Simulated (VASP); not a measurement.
# MgS (Immm) in VASP: notebook

The runs below take MgS through relaxation of the atoms, single point, with PBEsol.

Program: VASP 6.6.1. These are calculated values, not measurements. Logs are shortened: lines on timing, memory, paths and dates and some standing lists are left out, and cuts for length are marked.

## (1) The cell of the first run

It takes space group Immm (No. 71, orthorhombic). Conventional cell: a = 3.628 Å, b = 3.673 Å, c = 5.193 Å, α = 90.00°, β = 90.00°, γ = 90.00°. Within 3.4 Å of Mg (site symmetry mmm) lie 6 S at 2.58 to 2.60 Å. Within 3.4 Å of S (site symmetry mmm) lie 6 Mg at 2.58 to 2.60 Å.

## (2) Relaxation of the atoms, PBEsol (strained cell)

INCAR reads:

```
SYSTEM = MgS
PREC = Accurate ; ENCUT = 520
EDIFF = 1E-7 ; ISMEAR = 0
SIGMA = 0.02 ; LREAL = .FALSE.
LASPH = .TRUE. ; NELM = 120
ALGO = Normal ; ISIF = 2
LWAVE = .FALSE. ; LCHARG = .FALSE.
GGA = PS ; IBRION = 2
NSW = 60 ; EDIFFG = -0.002
GGA_COMPAT = .FALSE. ; NELMIN = 4
```

KPOINTS reads:

```
regular mesh
0
G
  6 6 6
  0 0 0
```

POSCAR reads:

```
MgS
1.0
   -0.0159368292      2.5812347687      2.5965231565
    2.5812347687     -0.0159368292      2.5965231565
    2.5652979395      2.5652979395      0.0000000000
Mg S
1 1
Direct
    0.0000000000      0.0000000000      0.0000000000
    0.5000000000      0.5000000000      0.5000000000
```

Potentials or basis: VASP PAW PBE potentials, release 64 (Mg, S).

Started as:

```
cat potpaw_PBE.64/Mg/POTCAR potpaw_PBE.64/S/POTCAR > POTCAR
mpirun -np 1 vasp_std > vasp.out
```

OUTCAR:

```text
SYSTEM = MgS
   PREC = Accurate
   ENCUT = 520
   EDIFF = 1E-7
   ISMEAR = 0
   LREAL = .FALSE.
   LASPH = .TRUE.
   NELM = 120
   ISIF = 2
   GGA = PS
   IBRION = 2
   NSW = 60
   EDIFFG = -0.002
   NELMIN = 4

 ion  position               nearest neighbor table
   1  0.000  0.000  0.000-   2 2.58   2 2.58   2 2.58   2 2.58   2 2.60   2 2.60
   2  0.500  0.500  0.500-   1 2.58   1 2.58   1 2.58   1 2.58   1 2.60   1 2.60

  LATTYP: Found a body centered orthorhombic cell.
 ALAT       =     3.6278791376
 B/A-ratio  =     1.0124249343
 C/A-ratio  =     1.4314275961

  Lattice vectors:

 A1 = (   0.0159368292,  -2.5812347687,  -2.5965231565)
 A2 = (  -0.0159368292,   2.5812347687,  -2.5965231565)
 A3 = (   2.5812347687,  -0.0159368292,   2.5965231565)

Analysis of symmetry for initial positions (statically):
=====================================================================
 Subroutine PRICEL returns:
 Original cell was already a primitive cell.

 Routine SETGRP: Setting up the symmetry group for a
 body centered orthorhombic supercell.

 Subroutine GETGRP returns: Found  8 space group operations
 (whereof  8 operations were pure point group operations)
 out of a pool of  8 trial point group operations.

The static configuration has the point symmetry D_2h.

Analysis of symmetry for dynamics (positions and initial velocities):
=====================================================================
 Subroutine PRICEL returns:
 Original cell was already a primitive cell.

 Routine SETGRP: Setting up the symmetry group for a
 body centered orthorhombic supercell.

 Subroutine GETGRP returns: Found  8 space group operations
 (whereof  8 operations were pure point group operations)
 out of a pool of  8 trial point group operations.

The dynamic configuration has the point symmetry D_2h.

 Subroutine INISYM returns: Found  8 space group operations
 (whereof  8 operations are pure point group operations),
 and found     1 'primitive' translations

----------------------------------------------------------------------------------------

                                     Primitive cell

  volume of cell :      34.5988

  direct lattice vectors                    reciprocal lattice vectors
    -0.015936829  2.581234769  2.596523156    -0.192517121  0.192517121  0.192565200
     2.581234769 -0.015936829  2.596523156     0.192517121 -0.192517121  0.192565200
     2.565297940  2.565297940  0.000000000     0.194909134  0.194909134 -0.192565200

  length of vectors
     3.661278385  3.661278385  3.627879138     0.333477196  0.333477196  0.336244698

  position of ions in fractional coordinates (direct lattice)
     0.000000000  0.000000000  0.000000000
     0.500000000  0.500000000  0.500000000

  ion indices of the primitive-cell ions
   primitive index   ion index
                 1           1
                 2           2

----------------------------------------------------------------------------------------

 KPOINTS: regular mesh

Automatic generation of k-mesh.
 Grid dimensions read from file:
 generate k-points for:    6    6    6

 Generating k-lattice:

  Cartesian coordinates                     Fractional coordinates (reciprocal lattice)
    -0.032086187  0.032086187  0.032094200     0.166666667  0.000000000  0.000000000
     0.032086187 -0.032086187  0.032094200     0.000000000  0.166666667  0.000000000
     0.032484856  0.032484856 -0.032094200    -0.000000000 -0.000000000  0.166666667

  Length of vectors
     0.055579533  0.055579533  0.056040783

  Shift w.r.t. Gamma in fractional coordinates (k-lattice)
     0.000000000  0.000000000  0.000000000

 Subroutine IBZKPT returns following result:
 ===========================================

 Found     46 irreducible k-points:

 Following reciprocal coordinates:
            Coordinates               Weight
  0.000000  0.000000  0.000000      1.000000
  0.166667  0.000000  0.000000      4.000000
  0.333333  0.000000  0.000000      4.000000
  0.500000  0.000000  0.000000      2.000000
  0.166667  0.166667  0.000000      2.000000
  0.333333  0.166667  0.000000      4.000000
[... 16 lines left out ...]
 -0.166667  0.333333  0.166667      4.000000
  0.500000  0.500000  0.166667      4.000000
 [... further k-points ...]
   k-points           NKPTS =     46   k-points in BZ     NKDIM =     46   number of bands    NBANDS=      8
   number of dos      NEDOS =    301   number of ions     NIONS =      2
   total plane-waves  NPLWV =  21952
   dimension x,y,z NGX =    28 NGY =   28 NGZ =   28
   dimension x,y,z NGXF=    56 NGYF=   56 NGZF=   56
   ions per type =               1   1
   NGX,Y,Z   is equivalent  to a cutoff of  12.71, 12.71, 12.83 a.u.
   NGXF,Y,Z  is equivalent  to a cutoff of  25.43, 25.43, 25.66 a.u.
 SYSTEM =  MgS
   PREC   = accura    normal or accurate (medium, high low for compatibility)
   ISTART =      0    job   : 0-new  1-cont  2-samecut
   ICHARG =      2    charge: 1-file 2-atom 10-const
   ISPIN  =      1    spin polarized calculation?
   LNONCOLLINEAR =      F non collinear calculations
   LSORBIT =      F    spin-orbit coupling
   LASPH  =      T    aspherical Exc in radial PAW
   ENCUT  =  520.0 eV  38.22 Ry    6.18 a.u.   6.81  6.81  6.75*2*pi/ulx,y,z
   NELM   =    120;   NELMIN=  4; NELMDL= -5     # of ELM steps
   EDIFF  = 0.1E-06   stopping-criterion for ELM
   LREAL  =      F    real-space projection
   EDIFFG = -.2E-02   stopping-criterion for IOM
   NSW    =     60    number of steps for IOM
   IBRION =      2    ionic relax: 0-MD 1-quasi-New 2-CG
   NFREE  =      1    steps in history (QN), initial steepest desc. (CG)
   ISIF   =      2    stress and relaxation
   ISYM   =      2    0-nonsym 1-usesym 2-fastsym
   POTIM  = 0.5000    time-step for ionic-motion
   TEBEG  =    0.0;   TEEND  =   0.0 temperature during run
   PSTRESS=    0.0 pullay stress
   NELECT =       8.0000    total number of electrons
   NUPDOWN=      -1.0000    fix difference up-down
   EMIN   =  10.00;   EMAX   =-10.00  energy-range for DOS
   EFERMI =   0.00;   METHOD = LEGACY
   ISMEAR =     0;   SIGMA  =   0.02  broadening in eV -4-tet -1-fermi 0-gaus
   EFERMI_NEDOS =   21; number of points for ismear=-14 and -15
   IALGO  =     38    algorithm
   IMIX   =      4    mixing-type and parameters
     AMIX     =   0.40;   BMIX     =  1.00
     AMIX_MAG =   1.60;   BMIX_MAG =  1.00
  volume/ion in A,a.u.               =      17.30       116.74
  Fermi-wavevector in a.u.,A,eV,Ry     =   1.004812  1.898818 13.737071  1.009646
  Thomas-Fermi vector in A             =   2.137451
   LORBIT       =      0    0 simple, 1 ext, 2 COOP (PROOUT), +10 PAW based schemes
   GGA     = PS    functional components
   LHFCALC =     F    Hartree Fock is set to
   AEXX    =    0.0000 exact exchange contribution
   IVDW    =     0    specifies the selected vdW correction
   LEPSILON=     F    determine dielectric tensor
   LRPA    =     F    only Hartree local field effects (RPA)
 conjugate gradient relaxation of ions
 non-spin polarized calculation
 Gauss-broadening in eV      SIGMA  =   0.02
  energy-cutoff  :      520.00
  volume of cell :       34.60
 maximum number of plane-waves:       942
   NGX = 13   NGY = 13   NGZ = 13

 number of electron       7.9999999 magnetization

 Free energy of the ion-electron system (eV)
  ---------------------------------------------------
  ext. energy  EPLUGINS =         0.00000000
  ---------------------------------------------------
  free energy    TOTEN  =        -9.07072427 eV

  energy without entropy =       -9.07072427  energy(sigma->0) =       -9.07072427

 E-fermi :   3.9855     XC(G=0):  -9.9096

 val. band max:        3.8884146618   @ k =   0.0000   0.0000   0.0000
 cond. band min:       6.5666440173   @ k =   0.5000  -0.0000   0.5000
 fundamental gap:      2.6782293555
 Fermi energy:         3.9855402030

 k-point     1 :       0.0000    0.0000    0.0000
  band No.  band energies     occupation
      1      -8.9484      2.00000
      2       3.7722      2.00000
      3       3.8546      2.00000
      4       3.8884      2.00000
      5       7.5675      0.00000
      6      11.5938      0.00000
      7      11.6410      0.00000
      8      11.8076      0.00000

 k-point     2 :       0.1667    0.0000    0.0000
  band No.  band energies     occupation
      1      -8.6769      2.00000
      2       2.1220      2.00000
      3       3.6511      2.00000
      4       3.7146      2.00000
      5       8.6649      0.00000
      6      11.3643      0.00000
      7      11.9192      0.00000
      8      12.0838      0.00000

 k-point     3 :       0.3333    0.0000    0.0000
  band No.  band energies     occupation
      1      -8.0178      2.00000
      2      -0.1514      2.00000
      3       3.3467      2.00000
      4       3.4140      2.00000
      5       8.5529      0.00000
      6      11.0901      0.00000
      7      11.2338      0.00000
      8      13.2391      0.00000

 k-point     4 :       0.5000    0.0000    0.0000
  band No.  band energies     occupation
      1      -7.5928      2.00000
      2      -1.1732      2.00000
      3       3.2133      2.00000
      4       3.2817      2.00000
      5       8.3038      0.00000
      6      10.6624      0.00000
      7      10.8068      0.00000
      8      14.1084      0.00000

 k-point     5 :       0.1667    0.1667    0.0000
  band No.  band energies     occupation
      1      -8.5882      2.00000
      2       2.2732      2.00000
      3       3.2166      2.00000
      4       3.3510      2.00000
      5       9.1987      0.00000
      6      10.1832      0.00000
      7      11.6644      0.00000
      8      12.7939      0.00000

 k-point     6 :       0.3333    0.1667    0.0000
  band No.  band energies     occupation
      1      -8.0569      2.00000
      2       0.5606      2.00000
      3       2.7602      2.00000
      4       2.9933      2.00000
      5       9.1596      0.00000
      6      10.2391      0.00000
      7      11.2361      0.00000
      8      12.7418      0.00000

 k-point     7 :       0.5000    0.1667    0.0000
  band No.  band energies     occupation
      1      -7.5109      2.00000
      2      -0.7541      2.00000
      3       2.1618      2.00000
      4       2.9521      2.00000
      5       8.9499      0.00000
      6      10.2346      0.00000
      7      11.7998      0.00000
      8      13.1516      0.00000
[... 133 lines left out ...]
 k-point    20 :       0.3333    0.3333    0.1667
  band No.  band energies     occupation
      1      -8.0501      2.00000
      2       0.6179      2.00000
      3       2.8015      2.00000
      4       2.8554      2.00000
      5       9.0113      0.00000
      6      10.4001      0.00000
      7      11.3285      0.00000
      8      12.6339      0.00000

 k-point    21 :       0.5000    0.3333    0.1667
  band No.  band energies     occupation
      1      -7.5568      2.00000
      2       0.0395      2.00000
      3       1.5540      2.00000
      4       2.5397      2.00000
      5       9.1292      0.00000
      6      10.3561      0.00000
      7      11.1240      0.00000
      8      13.6902      0.00000

 k-point    22 :      -0.3333    0.3333    0.1667
  band No.  band energies     occupation
      1      -7.2676      2.00000
      2      -0.2485      2.00000
      3       1.0209      2.00000
      4       2.2047      2.00000
      5       9.2073      0.00000
      6      10.5799      0.00000
      7      12.4393      0.00000
      8      12.7321      0.00000

 k-point    23 :      -0.1667    0.3333    0.1667
  band No.  band energies     occupation
      1      -7.5597      2.00000
      2       0.0110      2.00000
      3       1.5409      2.00000
      4       2.5727      2.00000
      5       9.1620      0.00000
      6      10.3593      0.00000
      7      11.2325      0.00000
      8      13.7239      0.00000

 k-point    24 :       0.5000    0.5000    0.1667
  band No.  band energies     occupation
      1      -7.3069      2.00000
      2      -0.2077      2.00000
      3       1.4690      2.00000
      4       2.2639      2.00000
      5       7.4349      0.00000
      6       9.4515      0.00000
      7      13.8579      0.00000
      8      14.1044      0.00000

 [... further k-points ...]

------------------------ aborting loop because EDIFF is reached ----------------------------------------

  FORCE on cell =-STRESS in cart. coord.  units (eV):
  Direction    XX          YY          ZZ          XY          YZ          ZX
  --------------------------------------------------------------------------------------
  -------------------------------------------------------------------------------------
  Total        0.1078878      0.1078878     -0.0399022      0.1473220      0.0000000      0.0000000
  in kB        4.9959980      4.9959980     -1.8477664      6.8220924      0.0000000      0.0000000
  external PRESSURE =       2.7147432 kB  Pullay stress =       0.0000000 kB

 VOLUME and BASIS-vectors are now :
 -----------------------------------------------------------------------------
  energy-cutoff  :      520.00
  volume of cell :       34.60
      direct lattice vectors                 reciprocal lattice vectors
    -0.015936829  2.581234769  2.596523156    -0.192517121  0.192517121  0.192565200
     2.581234769 -0.015936829  2.596523156     0.192517121 -0.192517121  0.192565200
     2.565297940  2.565297940  0.000000000     0.194909134  0.194909134 -0.192565200

 POSITION                                       TOTAL-FORCE (eV/Angst)
 -----------------------------------------------------------------------------------
      0.00000      0.00000      0.00000         0.000000      0.000000     -0.000000
      2.56530      2.56530      2.59652        -0.000000     -0.000000      0.000000
 -----------------------------------------------------------------------------------
    total drift:                                0.000000      0.000000      0.000000

  FREE ENERGIE OF THE ION-ELECTRON SYSTEM (eV)
  ---------------------------------------------------
  free  energy   TOTEN  =        -9.0707242741 eV

  energy  without entropy=       -9.0707242741  energy(sigma->0) =       -9.07072427

 reached required accuracy - stopping structural energy minimisation
```

It took 26 s on 1 thread of Intel Xeon 8481C, shared host; peak memory 0.16 GiB.

Results:

- Free energy: -9.0707 eV
- Pressure after relaxing: 0.3 GPa
- Band gap on the k mesh: 2.68 eV (least direct gap 3.68 eV)

Stress tensor (GPa, compression positive):
```
 0.50  0.68  0.00
 0.68  0.50  0.00
 0.00  0.00 -0.18
```

Final structure:
```
Mg S
1.0
    -0.01594    2.58123    2.59652
     2.58123   -0.01594    2.59652
     2.56530    2.56530    0.00000
Mg S
1 1
Direct
  0.00000 0.00000 0.00000
  0.50000 0.50000 0.50000
```

Caveat: the cell differs from its parent crystal (strained cell); the PAW data sets were made with another functional, which shifts forces and pressure a little. A k mesh can miss the band edges.

(Part 1 of 2 ends here.)
